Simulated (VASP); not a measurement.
# Pt4WS2 (an interface model) in VASP: single point with PBEsol

Aim: the single point of Pt4WS2 (an interface model) with PBEsol.

Everything below comes from runs of VASP 6.6.1. Logs are shortened: lines on timing, memory, paths and dates and some standing lists are left out, and cuts for length are marked.

## (1) The cell of the first run

The cell holds layers of an interface, 21 atoms: a = 5.449 Å, b = 5.449 Å, c = 24.864 Å, α = 90.00°, β = 90.00°, γ = 120.00°.

## (2) Single point, PBEsol

The input, INCAR:

```
ALGO = Normal
DIPOL = 0.5 0.5 0.487
EDIFF = 1E-6
ENCUT = 400
GGA = PS
GGA_COMPAT = F
IDIPOL = 3
ISIF = 2
ISMEAR = 1
LASPH = T
LCHARG = F
LDIPOL = T
LREAL = F
LWAVE = F
NBANDS = 115
NELM = 120
NELMDL = -8
PREC = Accurate
SIGMA = 0.1
```

The input, KPOINTS:

```
k-points
0
Gamma
  6 6 1
```

The input, POSCAR:

```
Pt4WS2
1.0
    0.0000000287      5.4487657270      0.0000000000
   -4.7187695532     -2.7243828387      0.0000000000
    0.0000000000      0.0000000000     24.8640099777
Pt S W
12 6 3
Direct
    0.0000000000      0.0000000000      0.2815314186
    1.0000000000      0.5000000000      0.2815314186
    0.5000000000      1.0000000000      0.2815314186
    0.5000000000      0.5000000000      0.2815314186
    0.3331009593      0.1645410119      0.3754602887
    0.3314400526      0.6668990407      0.3754602887
    0.8333333333      0.1666666667      0.3734799650
    0.8354589881      0.6685599474      0.3754602887
    0.6682491363      0.3352257947      0.4670721078
    0.6647742053      0.8330233416      0.4670721078
    0.1669766584      0.3317508637      0.4670721078
    0.1666666667      0.8333333333      0.4765455815
    0.8333333333      0.1666666667      0.5723795156
    0.5000000000      0.5000000000      0.5724370529
    0.1666666667      0.8333333333      0.5715912275
    0.8333333333      0.1666666667      0.6989193777
    0.5000000000      0.5000000000      0.6989932462
    0.1666666667      0.8333333333      0.6983812111
    0.1667466878      0.4993394503      0.6357060487
    0.8325927624      0.8332533122      0.6357060487
    0.5006605497      0.1674072376      0.6357060487
```

Potentials or basis: VASP PAW PBE potentials, release 64 (Pt, S, W_sv).

Launch:

```
cat potpaw_PBE.64/Pt/POTCAR potpaw_PBE.64/S/POTCAR potpaw_PBE.64/W_sv/POTCAR > POTCAR
mpirun -np 1 vasp_std > vasp.out
```

OUTCAR:

```text
EDIFF = 1E-6
   ENCUT = 400
   GGA = PS
   ISIF = 2
   ISMEAR = 1
   LASPH = T
   LREAL = F
   NELM = 120
   NELMDL = -8
   PREC = Accurate

 ion  position               nearest neighbor table
   1  0.000  0.000  0.282-   4 2.72   4 2.72   3 2.72   3 2.72   2 2.72   2 2.72   7 2.78   8 2.81
                             5 2.82
   2  0.000  0.500  0.282-   3 2.72   3 2.72   4 2.72   4 2.72   1 2.72   1 2.72   7 2.78   6 2.81
                             8 2.82
   3  0.500  0.000  0.282-   2 2.72   2 2.72   1 2.72   1 2.72   4 2.72   4 2.72   7 2.78   5 2.81
                             6 2.82
   4  0.500  0.500  0.282-   1 2.72   1 2.72   2 2.72   2 2.72   3 2.72   3 2.72   8 2.82   5 2.82
                             6 2.82
   5  0.333  0.165  0.375-   8 2.71   6 2.71   7 2.72   7 2.73   8 2.74   6 2.74  11 2.77   9 2.77
                             3 2.81   1 2.82   4 2.82  12 2.96
   6  0.331  0.667  0.375-   8 2.71   5 2.71   7 2.72   7 2.73   8 2.74   5 2.74  10 2.77  11 2.77
                             2 2.81   3 2.82   4 2.82  12 2.96
   7  0.833  0.167  0.373-   5 2.72   6 2.72   8 2.72   8 2.73   6 2.73   5 2.73   3 2.78   2 2.78
                             1 2.78   9 2.81  11 2.81  10 2.81
   8  0.835  0.669  0.375-   5 2.71   6 2.71   7 2.72   7 2.73   5 2.74   6 2.74   9 2.77  10 2.77
                             1 2.81   2 2.82   4 2.82  12 2.96
   9  0.668  0.335  0.467-  11 2.72  10 2.72  12 2.73  11 2.73  10 2.73  12 2.74   8 2.77   5 2.77
                             7 2.81  14 3.05  13 3.06
  10  0.665  0.833  0.467-  11 2.72   9 2.72  12 2.73  11 2.73   9 2.73  12 2.74   6 2.77   8 2.77
                             7 2.81  14 3.05  13 3.06
  11  0.167  0.332  0.467-  10 2.72   9 2.72  12 2.73  10 2.73   9 2.73  12 2.74   5 2.77   6 2.77
                             7 2.81  14 3.05  13 3.06
  12  0.167  0.833  0.477-  15 2.36  10 2.73   9 2.73  11 2.73  11 2.74   9 2.74  10 2.74   6 2.96
                             8 2.96   5 2.96
  13  0.833  0.167  0.572-  19 2.40  21 2.40  20 2.40   9 3.06  11 3.06  10 3.06
  14  0.500  0.500  0.572-  21 2.40  20 2.40  19 2.40  11 3.05  10 3.05   9 3.05
  15  0.167  0.833  0.572-  12 2.36  19 2.42  21 2.42  20 2.42
  16  0.833  0.167  0.699-  19 2.40  21 2.40  20 2.40
  17  0.500  0.500  0.699-  21 2.40  20 2.40  19 2.40
  18  0.167  0.833  0.698-  19 2.40  21 2.40  20 2.40
  19  0.167  0.499  0.636-  18 2.40  16 2.40  14 2.40  17 2.40  13 2.40  15 2.42  20 3.14  21 3.14
                            21 3.14  20 3.14  21 3.15  20 3.15
  20  0.833  0.833  0.636-  18 2.40  16 2.40  14 2.40  17 2.40  13 2.40  15 2.42  19 3.14  21 3.14
                            19 3.14  21 3.14  21 3.15  19 3.15
  21  0.501  0.167  0.636-  18 2.40  16 2.40  14 2.40  17 2.40  13 2.40  15 2.42  20 3.14  19 3.14
                            19 3.14  20 3.14  20 3.15  19 3.15

  LATTYP: Found a hexagonal cell.
 ALAT       =     5.4487657270
 C/A-ratio  =     4.5632371116

  Lattice vectors:

 A1 = (   0.0000000287,   5.4487657270,   0.0000000000)
 A2 = (  -4.7187695532,  -2.7243828387,   0.0000000000)
 A3 = (   0.0000000000,   0.0000000000,  24.8640099777)

Analysis of symmetry for initial positions (statically):
=====================================================================
 Subroutine PRICEL returns:
 Original cell was already a primitive cell.

 Routine SETGRP: Setting up the symmetry group for a
 hexagonal supercell.

 Subroutine GETGRP returns: Found  3 space group operations
 (whereof  1 operations were pure point group operations)
 out of a pool of 24 trial point group operations.

The static configuration has the point symmetry C_1 .
 The point group associated with its full space group is C_3 .

Analysis of symmetry for dynamics (positions and initial velocities):
=====================================================================
 Subroutine PRICEL returns:
 Original cell was already a primitive cell.

 Routine SETGRP: Setting up the symmetry group for a
 hexagonal supercell.

 Subroutine GETGRP returns: Found  3 space group operations
 (whereof  1 operations were pure point group operations)
 out of a pool of 24 trial point group operations.

The dynamic configuration has the point symmetry C_1 .
 The point group associated with its full space group is C_3 .

 Subroutine INISYM returns: Found  3 space group operations
 (whereof  1 operations are pure point group operations),
 and found     1 'primitive' translations

----------------------------------------------------------------------------------------

                                     Primitive cell

[... 71 lines left out ...]

  Length of vectors
     0.035319942  0.035319942  0.040218774

  Shift w.r.t. Gamma in fractional coordinates (k-lattice)
     0.000000000  0.000000000  0.000000000

 Subroutine IBZKPT returns following result:
 ===========================================

 Found      8 irreducible k-points:

 Following reciprocal coordinates:
            Coordinates               Weight
  0.000000  0.000000  0.000000      1.000000
  0.166667  0.000000  0.000000      6.000000
  0.333333  0.000000  0.000000      6.000000
  0.500000  0.000000  0.000000      3.000000
  0.166667  0.166667  0.000000      6.000000
  0.333333  0.166667  0.000000      6.000000
 -0.333333  0.500000  0.000000      6.000000
  0.333333  0.333333  0.000000      2.000000
   k-points           NKPTS =      8   k-points in BZ     NKDIM =      8   number of bands    NBANDS=    115
   number of dos      NEDOS =    301   number of ions     NIONS =     21
   total plane-waves  NPLWV = 209952
   dimension x,y,z NGX =    36 NGY =   36 NGZ =  162
   dimension x,y,z NGXF=    72 NGYF=   72 NGZF=  324
   ions per type =              12   6   3
   NGX,Y,Z   is equivalent  to a cutoff of  10.98, 10.98, 10.83 a.u.
   NGXF,Y,Z  is equivalent  to a cutoff of  21.97, 21.97, 21.66 a.u.
 SYSTEM =  unknown system
   PREC   = accura    normal or accurate (medium, high low for compatibility)
   ISTART =      0    job   : 0-new  1-cont  2-samecut
   ICHARG =      2    charge: 1-file 2-atom 10-const
   ISPIN  =      1    spin polarized calculation?
   LNONCOLLINEAR =      F non collinear calculations
   LSORBIT =      F    spin-orbit coupling
   LASPH  =      T    aspherical Exc in radial PAW
   ENCUT  =  400.0 eV  29.40 Ry    5.42 a.u.   8.89  8.89 40.55*2*pi/ulx,y,z
   NELM   =    120;   NELMIN=  2; NELMDL= -8     # of ELM steps
   EDIFF  = 0.1E-05   stopping-criterion for ELM
   LREAL  =      F    real-space projection
   EDIFFG = 0.1E-04   stopping-criterion for IOM
   NSW    =      0    number of steps for IOM
   IBRION =     -1    ionic relax: 0-MD 1-quasi-New 2-CG
   NFREE  =      0    steps in history (QN), initial steepest desc. (CG)
   ISIF   =      2    stress and relaxation
   ISYM   =      2    0-nonsym 1-usesym 2-fastsym
   POTIM  = 0.5000    time-step for ionic-motion
   TEBEG  =    0.0;   TEEND  =   0.0 temperature during run
   PSTRESS=    0.0 pullay stress
   NELECT =     198.0000    total number of electrons
   NUPDOWN=      -1.0000    fix difference up-down
   EMIN   =  10.00;   EMAX   =-10.00  energy-range for DOS
   EFERMI =   0.00;   METHOD = LEGACY
   ISMEAR =     1;   SIGMA  =   0.10  broadening in eV -4-tet -1-fermi 0-gaus
   EFERMI_NEDOS =   21; number of points for ismear=-14 and -15
   IALGO  =     38    algorithm
   IMIX   =      4    mixing-type and parameters
     AMIX     =   0.40;   BMIX     =  1.00
     AMIX_MAG =   1.60;   BMIX_MAG =  1.00
  volume/ion in A,a.u.               =      30.44       205.44
  Fermi-wavevector in a.u.,A,eV,Ry     =   1.107636  2.093129 16.692421  1.226858
  Thomas-Fermi vector in A             =   2.244153
   LORBIT       =      0    0 simple, 1 ext, 2 COOP (PROOUT), +10 PAW based schemes
   GGA     = PS    functional components
   LHFCALC =     F    Hartree Fock is set to
   AEXX    =    0.0000 exact exchange contribution
   IVDW    =     0    specifies the selected vdW correction
   LEPSILON=     F    determine dielectric tensor
   LRPA    =     F    only Hartree local field effects (RPA)
 non-spin polarized calculation
 Methfessel and Paxton  Order N= 1 SIGMA  =   0.10
  energy-cutoff  :      400.00
  volume of cell :      639.29
 maximum number of plane-waves:     11661
   NGX = 17   NGY = 17   NGZ = 81

 dipolmoment           0.000000      0.000000      0.000571 electrons x Angstroem

 number of electron     198.0000036 magnetization

 dipolmoment           0.000000      0.000000     -0.143705 electrons x Angstroem

 Free energy of the ion-electron system (eV)
  ---------------------------------------------------
  ext. energy  EPLUGINS =         0.00000000
  ---------------------------------------------------
  free energy    TOTEN  =      -154.44452906 eV

  energy without entropy =     -154.43110516  energy(sigma->0) =     -154.44005443

 E-fermi :   2.3735     XC(G=0):  -7.1756

 val. band max:        2.3570195069   @ k =   0.3333   0.0000   0.0000
 cond. band min:       2.3786815161   @ k =   0.3333   0.3333   0.0000
 fundamental gap:      0.0216620093
 Fermi energy:         2.3734521612

 k-point     1 :       0.0000    0.0000    0.0000
  band No.  band energies     occupation
      1     -72.2490      2.00000
      2     -72.2264      2.00000
      3     -72.2264      2.00000
      4     -36.6212      2.00000
      5     -36.6121      2.00000
      6     -36.5793      2.00000
[... 901 lines left out ...]
    110       4.2844     -0.00000
    111       4.2856     -0.00000
 [bands above 111 left out]

------------------------ aborting loop because EDIFF is reached ----------------------------------------

 vacuum level on the upper side and lower side of the slab       (xc-potential included)        -0.826         0.212

  FORCE on cell =-STRESS in cart. coord.  units (eV):
  Direction    XX          YY          ZZ          XY          YZ          ZX
  --------------------------------------------------------------------------------------
  -------------------------------------------------------------------------------------
  Total      -10.0241204    -10.0241204     -1.5076580      0.0000002      0.0000000     -0.0000000
  in kB      -25.1222644    -25.1222644     -3.7784646      0.0000005      0.0000000     -0.0000000
  external PRESSURE =     -18.0076645 kB  Pullay stress =       0.0000000 kB

 VOLUME and BASIS-vectors are now :
 -----------------------------------------------------------------------------
  energy-cutoff  :      400.00
  volume of cell :      639.29
      direct lattice vectors                 reciprocal lattice vectors
     0.000000029  5.448765727  0.000000000    -0.105959825  0.183527803  0.000000000
    -4.718769553 -2.724382839  0.000000000    -0.211919652  0.000000001  0.000000000
     0.000000000  0.000000000 24.864009978     0.000000000  0.000000000  0.040218774

 POSITION                                       TOTAL-FORCE (eV/Angst)
 -----------------------------------------------------------------------------------
      0.00000      0.00000      7.00000         0.037552      0.065399      0.097816
     -2.35938     -1.36219      7.00000        -0.075413     -0.000178      0.097816
      0.00000      2.72438      7.00000         0.037861     -0.065220      0.097816
     -2.35938      1.36219      7.00000         0.000000     -0.000000     -0.109806
     -0.77643      1.36672      9.33545         0.006299     -0.003037      0.014501
     -3.14694     -0.01095      9.33545        -0.005780     -0.003937      0.014501
[... 13 lines left out ...]
     -3.93193      2.26650     15.80620        -0.000117     -0.001278     -0.060903
     -0.78996      2.27190     15.80620        -0.001049      0.000740     -0.060903
 -----------------------------------------------------------------------------------
    total drift:                                0.000000     -0.000002      0.000989

  FREE ENERGIE OF THE ION-ELECTRON SYSTEM (eV)
  ---------------------------------------------------
  free  energy   TOTEN  =      -154.4445290590 eV

  energy  without entropy=     -154.4311051617  energy(sigma->0) =     -154.44005443

 vacuum level on the upper side and lower side of the slab         7.088         8.139
```

Run time: 46 min. Hardware: 1 thread of Oxide Virtual Turin-like, shared host; peak memory 0.61 GiB.

What came out:

| Property | Result |
| --- | --- |
| Free energy | -154.4445 eV |
| Largest force | 0.124 eV/Å |
| Band gap on the k mesh | zero (bands 99 and 100 overlap by 0.97 eV) |

Forces on the atoms (eV/Å):
```
Pt   0.038  0.065  0.098
Pt  -0.075  0.000  0.098
Pt   0.038 -0.065  0.098
Pt   0.000  0.000 -0.110
Pt   0.006 -0.003  0.015
Pt  -0.006 -0.004  0.015
Pt   0.000  0.000 -0.005
Pt  -0.001  0.007  0.015
Pt   0.014 -0.015 -0.009
Pt   0.006  0.020 -0.009
Pt  -0.020 -0.005 -0.009
Pt   0.000  0.000 -0.047
S    0.000  0.000 -0.008
S    0.000  0.000 -0.004
S    0.000  0.000 -0.050
S    0.000  0.000  0.026
S    0.000  0.000  0.016
S    0.000  0.000  0.056
W    0.001  0.001 -0.061
W    0.000 -0.001 -0.061
W   -0.001  0.001 -0.061
```

Levels at points of the mesh, in eV from the Fermi level:
| k point | band 95 | band 96 | band 97 | band 98 | band 99 | band 100 | band 101 | band 102 | band 103 | band 104 |
| --- | --- | --- | --- | --- | --- | --- | --- | --- | --- | --- |
| (0.00, 0.00, 0.00) | 0.36 | 0.36 | 0.58 | 0.58 | 0.72 | 0.80 | 0.84 | 0.84 | 0.99 | 0.99 |
| (0.50, 0.00, 0.00) | -0.68 | -0.54 | -0.44 | -0.26 | -0.11 | 0.02 | 0.03 | 0.28 | 0.31 | 1.11 |

Caveat: the PAW data sets were made with another functional, which shifts forces and pressure a little; spin-orbit coupling is left out, which moves the levels of the heavy elements.

The gap in the log of VASP goes by the Fermi energy; the results here count the filled bands.